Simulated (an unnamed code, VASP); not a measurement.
## Ga3W in VASP and in the unnamed code

```
CELL_PARAMETERS angstrom
4.06520 0.00000 0.00000
0.00000 4.06520 0.00000
0.00000 0.00000 4.06520
ATOMIC_POSITIONS crystal
Ga 0.00000 0.50000 0.50000
Ga 0.50000 0.00000 0.50000
Ga 0.50000 0.50000 0.00000
W 0.00000 0.00000 0.00000
```

Alike in both runs: task single point; functional PBE; k mesh 4 × 4 × 4; occupations gaussian, width 0.1 eV; no spin polarisation.

|  | VASP | unnamed code |
| --- | --- | --- |
| version | VASP 6.6.1 | unnamed code |
| potentials or method | VASP PAW PBE potentials, release 64 (Ga_d, W_sv) | scalar-relativistic, plane waves, PAW |
| plane-wave cutoff (eV) | 500 | 420 |
| valence electrons in the cell | 53 | 53 |

```tsv
	VASP	unnamed code	unnamed code less VASP
gap on the k mesh at the Fermi level (eV)	none	none	-
pressure (GPa)	-6.7	-6.9	-0.20
```

A gap of «none» marks a metal or a gap that the smearing closes. The functional is the same, so the differences come from potentials, cutoffs and numerics.

The k mesh is coarse, so the values compare programs but aren't converged. Spin-orbit coupling is off throughout.

Time and hardware:

- unnamed code: 2.4 s of wall time on 1 thread of an Arm Neoverse V1, started by `dft run input.yaml --threads 1 --pin off --max-ram 2560MiB --backend cpu --events-out ev --progress --plain --runs-dir out`.

Each time is that of a single run on a shared host, so it is rough. A run may also have computed things that aren't shown. The unnamed code was a development build. These times show the scale of the cost.
